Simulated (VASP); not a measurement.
# LiBe16 (a cell with a defect) in VASP: single point with PBE

Aim: the single point of LiBe16 (a cell with a defect) with PBE.

Program: VASP 6.6.1. These are calculated values, not measurements. Logs are shortened: lines on timing, memory, paths and dates and some standing lists are left out, and cuts for length are marked.

## Step 1: The cell of the first run

The cell holds a defect, 17 atoms: a = 4.580 Å, b = 3.966 Å, c = 7.177 Å, α = 90.00°, β = 90.00°, γ = 90.00°.

## Step 2: Single point, PBE

Contents of INCAR:

```
  ALGO = Normal
  EDIFF = 1E-7
  ENCUT = 520
  GGA = PE
  ISIF = 2
  ISMEAR = 0
  LASPH = True
  LCHARG = False
  LREAL = Auto
  LWAVE = False
  NBANDS = 32
  NELM = 60
  PREC = Accurate
  SIGMA = 0.1
```

Contents of KPOINTS:

```
k-points
0
Gamma
  4 4 3
```

Contents of POSCAR:

```
LiBe16
1.0
   -2.2900000000     -3.9663960000      0.0000000000
    3.4350000000     -1.9831980000      0.0000000000
    0.0000000000      0.0000000000      7.1768600000
Be Li
16 1
Direct
    0.7577936327      0.5434164247      0.0069176492
    0.4916256658      0.3446433114      0.2522619920
    0.7269425913      0.3370595441      0.5077698325
    0.4914870467      0.3441410006      0.7626109468
    0.5124273419      0.0280240504      0.0068364159
    0.2621779418      0.8497343484      0.2518874550
    0.5318830274     -0.0566875887      0.5063653185
    0.2619068648      0.8501448968      0.7621248011
    0.2602417473      0.5352971183      0.0071925605
    0.0051296501      0.4055443664      0.2527403349
    0.3248262988      0.5418789590      0.5071938146
    0.0049992196      0.4059665830      0.7610383928
    0.0163976204      0.0496720671      0.0069983252
    0.7673654658      0.9064453906      0.2531150113
   -0.0604004149     -0.2763365211      0.5066891370
    0.7667645767      0.9065766756      0.7602267565
    0.1262332458      0.1324300241      0.5071309737
```

Potentials or basis: VASP PAW PBE potentials, release 64 (Be, Li_sv).

Started as:

```sh
cat potpaw_PBE.64/Be/POTCAR potpaw_PBE.64/Li_sv/POTCAR > POTCAR
mpirun -np 1 vasp_std > vasp.out
```

OUTCAR:

```text
EDIFF = 1E-7
   ENCUT = 520
   GGA = PE
   ISIF = 2
   ISMEAR = 0
   LASPH = True
   LREAL = Auto
   NELM = 60
   PREC = Accurate

 ion  position               nearest neighbor table
   1  0.758  0.543  0.007-  12 2.17  10 2.17   5 2.23   4 2.28   9 2.28  14 2.28   2 2.28  16 2.28
                            13 2.29   9 2.30  13 2.33   5 2.33
   2  0.492  0.345  0.252-   3 2.13  11 2.13  14 2.15   5 2.17   9 2.19   6 2.23  10 2.24   6 2.26
                             1 2.28  10 2.36
   3  0.727  0.337  0.508-   7 1.80  15 1.82  17 2.00  11 2.01   4 2.12   2 2.13  12 2.24  10 2.25

   4  0.491  0.344  0.763-   3 2.12  11 2.13  16 2.15   5 2.16   9 2.19   8 2.22  12 2.24   8 2.27
                             1 2.28  12 2.36
   5  0.512  0.028  0.007-   4 2.16   2 2.17  14 2.17  16 2.17   8 2.21   6 2.22   1 2.23   9 2.27
                            13 2.27  13 2.31   9 2.32   1 2.33
   6  0.262  0.850  0.252-  10 2.12   9 2.15   5 2.22  11 2.22   2 2.23  13 2.23   7 2.24  17 2.24
                             2 2.26  14 2.28  14 2.32
   7  0.532  0.943  0.506-   3 1.80  11 1.85  17 2.00  15 2.06  14 2.12  16 2.12   6 2.24   8 2.24
[... 9 lines left out ...]
  12  0.005  0.406  0.761-   8 2.12   1 2.17   9 2.18  17 2.19   3 2.24  15 2.24   4 2.24  16 2.26
                            13 2.26  16 2.27   4 2.36
  13  0.016  0.050  0.007-  14 2.18  16 2.18   9 2.23   8 2.23   6 2.23  10 2.26  12 2.26   5 2.27
                             1 2.29   5 2.31   9 2.33   1 2.33
  14  0.767  0.906  0.253-  15 2.11   7 2.12   2 2.15   5 2.17  13 2.18  10 2.26  10 2.27   6 2.28
                             1 2.28   6 2.32
  15  0.940  0.724  0.507-   3 1.82  17 1.83  11 1.91   7 2.06  14 2.11  16 2.11  10 2.24  12 2.24
                            17 2.50
  16  0.767  0.907  0.760-  15 2.11   7 2.12   4 2.15   5 2.17  13 2.18  12 2.26  12 2.27   8 2.28
                             1 2.28   8 2.32
  17  0.126  0.132  0.507-  15 1.83  11 1.86   3 2.00   7 2.00  12 2.19  10 2.19   8 2.23   6 2.24
                            15 2.50

  LATTYP: Found a simple orthorhombic cell.
 ALAT       =     3.9663962620
 B/A-ratio  =     1.1547004875
 C/A-ratio  =     1.8094157835

  Lattice vectors:

 A1 = (  -3.4350000000,   1.9831980000,   0.0000000000)
 A2 = (  -2.2900000000,  -3.9663960000,   0.0000000000)
 A3 = (   0.0000000000,   0.0000000000,   7.1768600000)

Analysis of symmetry for initial positions (statically):
=====================================================================
 Subroutine PRICEL returns:
 Original cell was already a primitive cell.

 Routine SETGRP: Setting up the symmetry group for a
 simple orthorhombic supercell.

 Subroutine GETGRP returns: Found  1 space group operations
 (whereof  1 operations were pure point group operations)
 out of a pool of  8 trial point group operations.

The static configuration has the point symmetry C_1 .

Analysis of symmetry for dynamics (positions and initial velocities):
=====================================================================
 Subroutine PRICEL returns:
 Original cell was already a primitive cell.

 Routine SETGRP: Setting up the symmetry group for a
 simple orthorhombic supercell.

 Subroutine GETGRP returns: Found  1 space group operations
 (whereof  1 operations were pure point group operations)
 out of a pool of  8 trial point group operations.

The dynamic configuration has the point symmetry C_1 .

 Subroutine INISYM returns: Found  1 space group operations
 (whereof  1 operations are pure point group operations),
 and found     1 'primitive' translations

----------------------------------------------------------------------------------------

                                     Primitive cell

  volume of cell :     130.3755

  direct lattice vectors                    reciprocal lattice vectors
    -2.290000000 -3.966396000  0.000000000    -0.109170306 -0.189088533  0.000000000
     3.435000000 -1.983198000  0.000000000     0.218340611 -0.126059022  0.000000000
     0.000000000  0.000000000  7.176860000     0.000000000  0.000000000  0.139336702

  length of vectors
     4.579999697  3.966396262  7.176860000     0.218340626  0.252118027  0.139336702

  position of ions in fractional coordinates (direct lattice)
     0.757793633  0.543416425  0.006917649
     0.491625666  0.344643311  0.252261992
     0.726942591  0.337059544  0.507769833
     0.491487047  0.344141001  0.762610947
     0.512427342  0.028024050  0.006836416
     0.262177942  0.849734348  0.251887455
[... 9 lines left out ...]
     0.766764577  0.906576676  0.760226757
     0.126233246  0.132430024  0.507130974

  ion indices of the primitive-cell ions
   primitive index   ion index
                 1           1
                 2           2
                 3           3
                 4           4
                 5           5
                 6           6
[... 9 lines left out ...]
                16          16
                17          17

----------------------------------------------------------------------------------------

 KPOINTS: k-points

Automatic generation of k-mesh.
 Grid dimensions read from file:
 generate k-points for:    4    4    3

 Generating k-lattice:

  Cartesian coordinates                     Fractional coordinates (reciprocal lattice)
    -0.027292576 -0.047272133  0.000000000     0.250000000  0.000000000  0.000000000
     0.054585153 -0.031514755  0.000000000     0.000000000  0.250000000  0.000000000
     0.000000000  0.000000000  0.046445567     0.000000000  0.000000000  0.333333333

  Length of vectors
     0.054585156  0.063029507  0.046445567

  Shift w.r.t. Gamma in fractional coordinates (k-lattice)
     0.000000000  0.000000000  0.000000000

 Subroutine IBZKPT returns following result:
 ===========================================

 Found     26 irreducible k-points:

 Following reciprocal coordinates:
            Coordinates               Weight
  0.000000  0.000000  0.000000      1.000000
  0.250000  0.000000  0.000000      2.000000
  0.500000  0.000000  0.000000      1.000000
  0.000000  0.250000  0.000000      2.000000
  0.250000  0.250000  0.000000      2.000000
 -0.250000  0.250000  0.000000      2.000000
[... 16 lines left out ...]
  0.000000  0.500000  0.333333      2.000000
  0.250000  0.500000  0.333333      2.000000
 [... further k-points ...]
   k-points           NKPTS =     26   k-points in BZ     NKDIM =     26   number of bands    NBANDS=     32
   number of dos      NEDOS =    301   number of ions     NIONS =     17
   total plane-waves  NPLWV =  58320
   dimension x,y,z NGX =    36 NGY =   30 NGZ =   54
   dimension x,y,z NGXF=    72 NGYF=   60 NGZF=  108
   ions per type =              16   1
   NGX,Y,Z   is equivalent  to a cutoff of  13.07, 12.57, 12.51 a.u.
   NGXF,Y,Z  is equivalent  to a cutoff of  26.13, 25.15, 25.02 a.u.
 SYSTEM =  unknown system
   PREC   = accura    normal or accurate (medium, high low for compatibility)
   ISTART =      0    job   : 0-new  1-cont  2-samecut
   ICHARG =      2    charge: 1-file 2-atom 10-const
   ISPIN  =      1    spin polarized calculation?
   LNONCOLLINEAR =      F non collinear calculations
   LSORBIT =      F    spin-orbit coupling
   LASPH  =      T    aspherical Exc in radial PAW
   ENCUT  =  520.0 eV  38.22 Ry    6.18 a.u.   8.52  7.37 13.34*2*pi/ulx,y,z
   NELM   =     60;   NELMIN=  2; NELMDL= -5     # of ELM steps
   EDIFF  = 0.1E-06   stopping-criterion for ELM
   LREAL  =      T    real-space projection
   EDIFFG = 0.1E-05   stopping-criterion for IOM
   NSW    =      0    number of steps for IOM
   IBRION =     -1    ionic relax: 0-MD 1-quasi-New 2-CG
   NFREE  =      0    steps in history (QN), initial steepest desc. (CG)
   ISIF   =      2    stress and relaxation
   ISYM   =      2    0-nonsym 1-usesym 2-fastsym
   POTIM  = 0.5000    time-step for ionic-motion
   TEBEG  =    0.0;   TEEND  =   0.0 temperature during run
   PSTRESS=    0.0 pullay stress
   NELECT =      35.0000    total number of electrons
   NUPDOWN=      -1.0000    fix difference up-down
   EMIN   =  10.00;   EMAX   =-10.00  energy-range for DOS
   EFERMI =   0.00;   METHOD = LEGACY
   ISMEAR =     0;   SIGMA  =   0.10  broadening in eV -4-tet -1-fermi 0-gaus
   EFERMI_NEDOS =   21; number of points for ismear=-14 and -15
   IALGO  =     38    algorithm
   IMIX   =      4    mixing-type and parameters
     AMIX     =   0.40;   BMIX     =  1.00
     AMIX_MAG =   1.60;   BMIX_MAG =  1.00
  volume/ion in A,a.u.               =       7.67        51.75
  Fermi-wavevector in a.u.,A,eV,Ry     =   1.056085  1.995711 15.174786  1.115315
  Thomas-Fermi vector in A             =   2.191307
   LORBIT       =      0    0 simple, 1 ext, 2 COOP (PROOUT), +10 PAW based schemes
   GGA     = PE    functional components
   LHFCALC =     F    Hartree Fock is set to
   AEXX    =    0.0000 exact exchange contribution
   IVDW    =     0    specifies the selected vdW correction
   LEPSILON=     F    determine dielectric tensor
   LRPA    =     F    only Hartree local field effects (RPA)
 non-spin polarized calculation
 Gauss-broadening in eV      SIGMA  =   0.10
  energy-cutoff  :      520.00
  volume of cell :      130.38
 maximum number of plane-waves:      3529
 NGX is ok and might be reduce to    36

 number of electron      34.9999998 magnetization

 Free energy of the ion-electron system (eV)
  ---------------------------------------------------
  ext. energy  EPLUGINS =         0.00000000
  ---------------------------------------------------
  free energy    TOTEN  =       -57.51269353 eV

  energy without entropy =      -57.49412810  energy(sigma->0) =      -57.50341081

 E-fermi :   7.2736     XC(G=0): -10.6558

 val. band max:        7.2668813122   @ k =   0.0000   0.5000   0.3333
 cond. band min:       7.2923027920   @ k =  -0.2500   0.2500   0.0000
 fundamental gap:      0.0254214798
 Fermi energy:         7.2736136060

 k-point     1 :       0.0000    0.0000    0.0000
  band No.  band energies     occupation
      1     -38.8850      2.00000
      2      -4.0518      2.00000
      3      -2.1111      2.00000
      4      -1.8826      2.00000
      5       0.9800      2.00000
      6       1.1283      2.00000
[... 757 lines left out ...]
     28      13.3211      0.00000
     29      13.4228      0.00000

 [... further k-points ...]

 [bands above 29 left out]

------------------------ aborting loop because EDIFF is reached ----------------------------------------

  FORCE on cell =-STRESS in cart. coord.  units (eV):
  Direction    XX          YY          ZZ          XY          YZ          ZX
  --------------------------------------------------------------------------------------
  -------------------------------------------------------------------------------------
  Total       10.5225082     15.3648243      2.5026175     -5.3029047      0.0474743      0.0211795
  in kB      129.3105115    188.8174627     30.7545254    -65.1670981      0.5834094      0.2602737
  external PRESSURE =     116.2941665 kB  Pullay stress =       0.0000000 kB

 VOLUME and BASIS-vectors are now :
 -----------------------------------------------------------------------------
  energy-cutoff  :      520.00
  volume of cell :      130.38
      direct lattice vectors                 reciprocal lattice vectors
    -2.290000000 -3.966396000  0.000000000    -0.109170306 -0.189088533  0.000000000
     3.435000000 -1.983198000  0.000000000     0.218340611 -0.126059022  0.000000000
     0.000000000  0.000000000  7.176860000     0.000000000  0.000000000  0.139336702

 POSITION                                       TOTAL-FORCE (eV/Angst)
 -----------------------------------------------------------------------------------
      0.13129     -4.08341      0.04965        -0.002012      0.003417      0.006540
      0.05803     -2.63348      1.81045        -0.004429     -0.002966     -0.006842
     -0.50690     -3.55180      3.64419         0.016080      0.002556     -0.007068
      0.05662     -2.63193      5.47315         0.025832      0.002541     -0.011465
     -1.07720     -2.08807      0.04906        -0.001532      0.003408      0.015983
      2.31845     -2.72509      1.80776         0.014116     -0.007153      0.001090
[... 9 lines left out ...]
      1.35820     -4.83921      5.45604        -0.012539      0.002897      0.000510
      0.16582     -0.76333      3.63961        -0.002716     -0.011078     -0.012635
 -----------------------------------------------------------------------------------
    total drift:                               -0.000442     -0.001548     -0.002457

  FREE ENERGIE OF THE ION-ELECTRON SYSTEM (eV)
  ---------------------------------------------------
  free  energy   TOTEN  =       -57.5126935270 eV

  energy  without entropy=      -57.4941281019  energy(sigma->0) =      -57.50341081
```

Wall time 1.8 min (1 thread of Intel Xeon 6975P-C (Granite Rapids), shared host); peak memory 0.25 GiB.

What came out:

```yaml
Free_energy: -57.5127 eV
Largest_force: 0.028 eV/Å
Band_gap_on_the_k_mesh: zero (an odd number of electrons rules out a gap without spin polarisation)
```

Forces on the atoms (eV/Å):
```
Be  -0.002  0.003  0.007
Be  -0.004 -0.003 -0.007
Be   0.016  0.003 -0.007
Be   0.026  0.003 -0.011
Be  -0.002  0.003  0.016
Be   0.014 -0.007  0.001
Be  -0.018  0.001  0.003
Be  -0.004 -0.007  0.005
Be   0.002 -0.008 -0.011
Be  -0.005  0.003  0.008
Be   0.023 -0.012  0.009
Be  -0.008  0.001  0.009
Be  -0.005 -0.004 -0.007
Be  -0.002  0.011 -0.003
Be  -0.017  0.022  0.000
Be  -0.013  0.003  0.001
Li  -0.003 -0.011 -0.013
```

Levels at points of the mesh, in eV from the Fermi level:
```tsv
k point	band 14	band 15	band 16	band 17	band 18	band 19	band 20	band 21
(0.00, 0.00, 0.00)	-3.35	-3.32	-1.38	0.05	0.29	0.50	0.94	1.24
(0.50, 0.00, 0.00)	-2.32	-2.22	-1.84	-1.55	-0.10	0.24	0.26	0.68
(0.00, 0.50, 0.00)	-3.52	-3.10	-2.62	-2.40	-0.50	0.65	1.18	1.24
(0.50, 0.50, 0.00)	-1.24	-1.13	-0.62	-0.07	0.14	0.49	0.53	1.29
```

Caveat: the k points lie up to 0.40 Å⁻¹ apart, too coarse for converged energies and pressures of a metal; the cutoff is under 1.25 times the usual one of these potentials, so pressure, stress and relaxed cells hold a basis-set (Pulay) error.

The gap in the log of VASP goes by the Fermi energy; the results here count the filled bands.